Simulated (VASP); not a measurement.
# Al16Co16O (a cell with a defect) in VASP: single point with PBE

Aim: the single point of Al16Co16O (a cell with a defect) with PBE.

Everything below comes from runs of VASP 6.6.1. Logs are shortened: lines on timing, memory, paths and dates and some standing lists are left out, and cuts for length are marked.

## (1) The cell of the first run

The cell holds a defect, 33 atoms: a = 8.065 Å, b = 8.065 Å, c = 8.065 Å, α = 60.00°, β = 60.00°, γ = 60.00°.

## (2) Single point, PBE

Input file INCAR:

```
SYSTEM = Al16Co16O
PREC = Accurate
ENCUT = 520
EDIFF = 1E-7
ISMEAR = 1
SIGMA = 0.1
LREAL = Auto
LASPH = .TRUE.
NELM = 80
ALGO = Normal
ISIF = 2
LWAVE = .FALSE.
LCHARG = .FALSE.
GGA = PE
NBANDS = 121
```

Input file KPOINTS:

```
Automatic mesh
0
G
  2 2 2
  0 0 0
```

Input file POSCAR:

```
Al16Co16O
1.0
    0.0000000000      5.7030923000      5.7030923000
    5.7030923000      0.0000000000      5.7030923000
    5.7030923000      5.7030923000      0.0000000000
Al Co O
16 16 1
Direct
   -0.0017344099     -0.0002804619      0.0018911670
    0.2488457008      0.2449625443      0.2608467340
   -0.0043453619      0.0100491097      0.4951177101
    0.2504541264      0.2515528286      0.7497025780
    0.0021846920      0.4998194576     -0.0020242527
    0.2513311945      0.7544009063      0.2394392249
   -0.0044050664      0.4981859578      0.4950127670
    0.2504292277      0.7493997598      0.7497285289
    0.5051449895     -0.0113644487      0.0045602453
    0.7503606421      0.2476207513      0.2497969391
    0.5022932033     -0.0002941387      0.4978627998
    0.7607158138      0.2450164624      0.7488248963
    0.5050407478      0.5006659282      0.0045005409
    0.7503462639      0.7516429289      0.2498106159
    0.4999270308      0.4997978027      0.5002247640
    0.7393133897      0.7544983096      0.7513095133
    0.1283076727      0.1270967507      0.1224064881
    0.3722736523      0.3775320277      0.3767336888
    0.1274770706      0.1223312658      0.6271700179
    0.4101875574      0.3376320071      0.9117891183
    0.1281743240      0.6216339862      0.1231929913
    0.3724191874      0.8736697107      0.3758350536
    0.0883752136      0.6594483838      0.5899662539
    0.3729872126      0.8768221233      0.8726785818
    0.6301889941      0.1198632188      0.1296529954
    0.8729745615      0.3768347744      0.3726759779
    0.6234220512      0.1263841548      0.6278836658
    0.8777513560      0.3776544174      0.8718498208
    0.6274835320      0.6223266806      0.1271816169
    0.8705037090      0.8795472239      0.3699692884
    0.6243199851      0.6217689130      0.6277377801
    0.8769647652      0.8728427909      0.8719830819
    0.2552728280      0.5050830933      0.7448858052
```

Potentials or basis: VASP PAW PBE potentials, release 64 (Al, Co, O).

The run is started by

```console
$ cat potpaw_PBE.64/Al/POTCAR potpaw_PBE.64/Co/POTCAR potpaw_PBE.64/O/POTCAR > POTCAR
$ mpirun -np 1 vasp_std > vasp.out
```

OUTCAR:

```text
SYSTEM = Al16Co16O
   PREC = Accurate
   ENCUT = 520
   EDIFF = 1E-7
   ISMEAR = 1
   LREAL = Auto
   LASPH = .TRUE.
   NELM = 80
   ISIF = 2
   GGA = PE

 ion  position               nearest neighbor table
   1  0.998  1.000  0.002-  25 2.42  30 2.42  19 2.47  24 2.47  17 2.49  28 2.49  21 2.49  32 2.49
                             6 2.80  12 2.80  10 2.83  14 2.83   8 2.87   4 2.87
   2  0.249  0.245  0.261-  20 2.32  19 2.41  22 2.45  18 2.45  26 2.48  21 2.48  17 2.48  25 2.51
                             7 2.78   3 2.79  11 2.80   5 2.91  13 2.92   9 2.92
   3  0.996  0.010  0.495-  23 2.33  26 2.42  27 2.45  17 2.46  19 2.48  22 2.48  32 2.48  30 2.51
                             2 2.79  12 2.79  10 2.80   8 2.91   6 2.92  16 2.92
   4  0.250  0.252  0.750-  33 2.05  28 2.45  17 2.45  27 2.46  18 2.46  24 2.47  19 2.47  23 2.71
                            20 2.71   5 2.83  15 2.84  11 2.87   1 2.87   9 2.91   7 2.91
   5  0.002  0.500  0.998-  33 2.04  17 2.45  28 2.45  21 2.46  32 2.46  26 2.47  29 2.47  20 2.71
                            23 2.71   4 2.83   8 2.84  14 2.87  10 2.87   2 2.91  16 2.91
   6  0.251  0.754  0.239-  23 2.33  24 2.42  21 2.45  17 2.46  29 2.48  22 2.48  18 2.48  30 2.51
                             9 2.79  13 2.79   1 2.80  15 2.91   3 2.92   7 2.92
   7  0.996  0.498  0.495-  23 2.32  26 2.41  31 2.45  21 2.45  19 2.48  18 2.48  28 2.48  30 2.51
                             2 2.78  12 2.79  14 2.80   4 2.91   6 2.92  16 2.92
   8  0.250  0.749  0.750-  33 1.97  24 2.46  19 2.46  21 2.46  32 2.46  31 2.46  22 2.46  23 2.73
                            20 2.73   5 2.84  15 2.85  11 2.86   1 2.87  13 2.91   3 2.91
   9  0.505  0.989  0.005-  20 2.32  29 2.41  22 2.45  32 2.45  24 2.48  27 2.48  17 2.48  25 2.51
[... 32 lines left out ...]
                             9 2.51  30 2.74  22 2.87  32 2.88  18 2.88  28 2.88
  26  0.873  0.377  0.373-   7 2.41   3 2.42  15 2.46   5 2.47  10 2.47  14 2.47   2 2.48  12 2.48
                            29 2.80  31 2.85  21 2.85  27 2.85  17 2.85  19 2.90
  27  0.623  0.126  0.628-  16 2.45   3 2.45   4 2.46  15 2.46   9 2.48  12 2.48  11 2.49  10 2.49
                            32 2.84  24 2.85  26 2.85  20 2.85  18 2.86  30 2.88
  28  0.878  0.378  0.872-   4 2.45   5 2.45  12 2.46  13 2.46   7 2.48  16 2.48   1 2.49  10 2.49
                            23 2.84  31 2.84  19 2.85  29 2.85  17 2.86  25 2.88
  29  0.627  0.622  0.127-   9 2.41  13 2.42  15 2.46   5 2.47  10 2.47  14 2.47  16 2.48   6 2.48
                            26 2.80  22 2.85  32 2.85  18 2.85  28 2.85  24 2.90
  30  0.871  0.880  0.370-  10 2.42   1 2.42  11 2.43  14 2.43  23 2.50   3 2.51   6 2.51  16 2.51
                             7 2.51  25 2.74  31 2.87  21 2.88  27 2.88  17 2.88
  31  0.624  0.622  0.628-   7 2.45  16 2.45  15 2.46   8 2.46  12 2.48  13 2.48  14 2.49  11 2.49
                            28 2.84  24 2.85  26 2.85  20 2.87  22 2.87  30 2.87
  32  0.877  0.873  0.872-   9 2.45  12 2.45   5 2.46   8 2.46  16 2.48   3 2.48  14 2.49   1 2.49
                            27 2.84  29 2.85  19 2.85  23 2.85  21 2.87  25 2.88
  33  0.255  0.505  0.745-  23 1.84  20 1.84   8 1.97  15 1.97   5 2.04   4 2.05

  LATTYP: Found a face centered cubic cell.
 ALAT       =    11.4061846000

  Lattice vectors:

 A1 = (   0.0000000000,   5.7030923000,   5.7030923000)
 A2 = (   5.7030923000,   0.0000000000,   5.7030923000)
 A3 = (   5.7030923000,   5.7030923000,   0.0000000000)

Analysis of symmetry for initial positions (statically):
=====================================================================
 Subroutine PRICEL returns:
 Original cell was already a primitive cell.

 Routine SETGRP: Setting up the symmetry group for a
 face centered cubic supercell.

 Subroutine GETGRP returns: Found  2 space group operations
 (whereof  1 operations were pure point group operations)
 out of a pool of 48 trial point group operations.

The static configuration has the point symmetry C_1 .
 The point group associated with its full space group is C_1h.

Analysis of symmetry for dynamics (positions and initial velocities):
=====================================================================
 Subroutine PRICEL returns:
 Original cell was already a primitive cell.

 Routine SETGRP: Setting up the symmetry group for a
 face centered cubic supercell.

 Subroutine GETGRP returns: Found  2 space group operations
 (whereof  1 operations were pure point group operations)
 out of a pool of 48 trial point group operations.

The dynamic configuration has the point symmetry C_1 .
 The point group associated with its full space group is C_1h.

 Subroutine INISYM returns: Found  2 space group operations
 (whereof  1 operations are pure point group operations),
 and found     1 'primitive' translations

----------------------------------------------------------------------------------------

                                     Primitive cell

  volume of cell :     370.9891

[... 93 lines left out ...]

  Length of vectors
     0.075925950  0.075925950  0.075925950

  Shift w.r.t. Gamma in fractional coordinates (k-lattice)
     0.000000000  0.000000000  0.000000000

 Subroutine IBZKPT returns following result:
 ===========================================

 Found      6 irreducible k-points:

 Following reciprocal coordinates:
            Coordinates               Weight
  0.000000  0.000000  0.000000      1.000000
  0.500000  0.000000  0.000000      2.000000
  0.000000  0.500000  0.000000      2.000000
  0.500000  0.500000  0.000000      1.000000
  0.000000  0.500000  0.500000      1.000000
  0.500000  0.000000  0.500000      1.000000
   k-points           NKPTS =      6   k-points in BZ     NKDIM =      6   number of bands    NBANDS=    121
   number of dos      NEDOS =    301   number of ions     NIONS =     33
   total plane-waves  NPLWV = 216000
   dimension x,y,z NGX =    60 NGY =   60 NGZ =   60
   dimension x,y,z NGXF=   120 NGYF=  120 NGZF=  120
   ions per type =              16  16   1
   NGX,Y,Z   is equivalent  to a cutoff of  12.37, 12.37, 12.37 a.u.
   NGXF,Y,Z  is equivalent  to a cutoff of  24.73, 24.73, 24.73 a.u.
 SYSTEM =  Al16Co16O
   PREC   = accura    normal or accurate (medium, high low for compatibility)
   ISTART =      0    job   : 0-new  1-cont  2-samecut
   ICHARG =      2    charge: 1-file 2-atom 10-const
   ISPIN  =      1    spin polarized calculation?
   LNONCOLLINEAR =      F non collinear calculations
   LSORBIT =      F    spin-orbit coupling
   LASPH  =      T    aspherical Exc in radial PAW
   ENCUT  =  520.0 eV  38.22 Ry    6.18 a.u.  15.00 15.00 15.00*2*pi/ulx,y,z
   NELM   =     80;   NELMIN=  2; NELMDL= -5     # of ELM steps
   EDIFF  = 0.1E-06   stopping-criterion for ELM
   LREAL  =      T    real-space projection
   EDIFFG = 0.1E-05   stopping-criterion for IOM
   NSW    =      0    number of steps for IOM
   IBRION =     -1    ionic relax: 0-MD 1-quasi-New 2-CG
   NFREE  =      0    steps in history (QN), initial steepest desc. (CG)
   ISIF   =      2    stress and relaxation
   ISYM   =      2    0-nonsym 1-usesym 2-fastsym
   POTIM  = 0.5000    time-step for ionic-motion
   TEBEG  =    0.0;   TEEND  =   0.0 temperature during run
   PSTRESS=    0.0 pullay stress
   NELECT =     198.0000    total number of electrons
   NUPDOWN=      -1.0000    fix difference up-down
   EMIN   =  10.00;   EMAX   =-10.00  energy-range for DOS
   EFERMI =   0.00;   METHOD = LEGACY
   ISMEAR =     1;   SIGMA  =   0.10  broadening in eV -4-tet -1-fermi 0-gaus
   EFERMI_NEDOS =   21; number of points for ismear=-14 and -15
   IALGO  =     38    algorithm
   IMIX   =      4    mixing-type and parameters
     AMIX     =   0.40;   BMIX     =  1.00
     AMIX_MAG =   1.60;   BMIX_MAG =  1.00
  volume/ion in A,a.u.               =      11.24        75.87
  Fermi-wavevector in a.u.,A,eV,Ry     =   1.327933  2.509429 23.992596  1.763406
  Thomas-Fermi vector in A             =   2.457208
   LORBIT       =      0    0 simple, 1 ext, 2 COOP (PROOUT), +10 PAW based schemes
   GGA     = PE    functional components
   LHFCALC =     F    Hartree Fock is set to
   AEXX    =    0.0000 exact exchange contribution
   IVDW    =     0    specifies the selected vdW correction
   LEPSILON=     F    determine dielectric tensor
   LRPA    =     F    only Hartree local field effects (RPA)
 non-spin polarized calculation
 Methfessel and Paxton  Order N= 1 SIGMA  =   0.10
  energy-cutoff  :      520.00
  volume of cell :      370.99
 maximum number of plane-waves:     10002
 NGX is ok and might be reduce to    60
   NGX = 29   NGY = 29   NGZ = 29

 number of electron     197.9999991 magnetization

 Free energy of the ion-electron system (eV)
  ---------------------------------------------------
  ext. energy  EPLUGINS =         0.00000000
  ---------------------------------------------------
  free energy    TOTEN  =      -196.39829943 eV

  energy without entropy =     -196.40599673  energy(sigma->0) =     -196.40086520

 E-fermi :  10.7773     XC(G=0): -12.3415

 val. band max:       10.7415099990   @ k =   0.0000   0.0000   0.0000
 cond. band min:      10.7796194813   @ k =   0.5000   0.0000   0.5000
 fundamental gap:      0.0381094823
 Fermi energy:        10.7772631605

 k-point     1 :       0.0000    0.0000    0.0000
  band No.  band energies     occupation
      1     -10.9685      2.00000
      2      -0.1774      2.00000
      3       1.4491      2.00000
      4       1.4530      2.00000
      5       2.0259      2.00000
      6       2.7953      2.00000
[... 673 lines left out ...]
    110      12.1854     -0.00000
    111      12.3636     -0.00000
 [bands above 111 left out]

------------------------ aborting loop because EDIFF is reached ----------------------------------------

  FORCE on cell =-STRESS in cart. coord.  units (eV):
  Direction    XX          YY          ZZ          XY          YZ          ZX
  --------------------------------------------------------------------------------------
  -------------------------------------------------------------------------------------
  Total        8.1179770     20.0504759      8.1408532      0.0000000      0.0000000      0.0084677
  in kB       35.0588127     86.5912625     35.1576071      0.0000000      0.0000000      0.0365691
  external PRESSURE =      52.2692274 kB  Pullay stress =       0.0000000 kB

 VOLUME and BASIS-vectors are now :
 -----------------------------------------------------------------------------
  energy-cutoff  :      520.00
  volume of cell :      370.99
      direct lattice vectors                 reciprocal lattice vectors
     0.000000000  5.703092300  5.703092300    -0.087671736  0.087671736  0.087671736
     5.703092300  0.000000000  5.703092300     0.087671736 -0.087671736  0.087671736
     5.703092300  5.703092300  0.000000000     0.087671736  0.087671736 -0.087671736

 POSITION                                       TOTAL-FORCE (eV/Angst)
 -----------------------------------------------------------------------------------
      5.71228      5.70399     11.39469         0.007336     -0.000000     -0.005047
      2.88468      2.90682      2.81623        -0.006649     -0.001599      0.006471
      2.88101      8.50201      5.73562        -0.007066      0.001511     -0.006106
      5.71025      5.70399      2.86299         0.007544     -0.000000      0.008825
      8.54206      5.70401      2.86298        -0.008177     -0.000000      0.011444
      5.66796      2.79891      5.73578         0.006627      0.001862     -0.007292
[... 25 lines left out ...]
      9.95090      9.97441      9.97931         0.003242      0.002628      0.000449
      7.12869      5.70400      4.33638         0.000175     -0.000000      0.006574
 -----------------------------------------------------------------------------------
    total drift:                               -0.009718     -0.008502      0.001042

  FREE ENERGIE OF THE ION-ELECTRON SYSTEM (eV)
  ---------------------------------------------------
  free  energy   TOTEN  =      -196.3982994333 eV

  energy  without entropy=     -196.4059967284  energy(sigma->0) =     -196.40086520
```

Run time: 35 min. Hardware: 1 thread of Oxide Virtual Turin-like, shared host; peak memory 0.55 GiB.

What came out:

```
Free energy            : -196.3983 eV
Pressure               : 5.2 GPa
Largest force          : 0.041 eV/Å
Band gap on the k mesh : zero (bands 99 and 100 overlap by 0.24 eV)
```

Forces in eV/Å, atoms in the order of the input:
```
Al   0.007  0.000 -0.005
Al  -0.007 -0.002  0.006
Al  -0.007  0.002 -0.006
Al   0.008  0.000  0.009
Al  -0.008  0.000  0.011
Al   0.007  0.002 -0.007
Al   0.007  0.002  0.007
Al  -0.015  0.000 -0.010
Al   0.007 -0.002  0.007
Al  -0.009  0.000 -0.009
Al  -0.007  0.000  0.009
Al   0.007 -0.002 -0.007
Al  -0.007 -0.002 -0.006
Al   0.007  0.000  0.006
Al   0.012  0.000 -0.015
Al  -0.007  0.002  0.006
Co   0.000 -0.002 -0.005
Co  -0.003  0.002  0.000
Co   0.001  0.005  0.000
Co   0.000  0.041  0.001
Co   0.003 -0.003  0.000
Co   0.000  0.004  0.000
Co   0.000 -0.041  0.001
Co   0.001 -0.005  0.000
Co   0.000 -0.011  0.001
Co   0.000 -0.005  0.000
Co  -0.003 -0.002  0.000
Co   0.000  0.002 -0.005
Co   0.000  0.005  0.000
Co   0.000  0.011  0.001
Co   0.000 -0.004  0.000
Co   0.003  0.003  0.000
O    0.000  0.000  0.007
```

Levels at points of the mesh, in eV from the Fermi level:
| k point | band 96 | band 97 | band 98 | band 99 | band 100 | band 101 |
| --- | --- | --- | --- | --- | --- | --- |
| (0.00, 0.00, 0.00) | -0.55 | -0.27 | -0.25 | -0.25 | -0.21 | -0.21 |
| (0.50, 0.00, 0.00) | -0.72 | -0.65 | -0.64 | -0.55 | 0.25 | 0.41 |
| (0.00, 0.50, 0.00) | -0.72 | -0.65 | -0.64 | -0.55 | 0.25 | 0.41 |
| (0.50, 0.50, 0.00) | -0.27 | -0.26 | -0.13 | 0.03 | 0.08 | 0.09 |
| (0.00, 0.50, 0.50) | -0.27 | -0.26 | -0.13 | 0.03 | 0.08 | 0.09 |
| (0.50, 0.00, 0.50) | -0.25 | -0.24 | 0.00 | 0.02 | 0.07 | 0.08 |

Caveat: the k points lie up to 0.48 Å⁻¹ apart; the run has no spin polarisation. With open d or f shells a metallic result of PBE can be an artefact of self-interaction; +U or a hybrid may open a gap.

The gap in the log of VASP goes by the Fermi energy; the results here count the filled bands.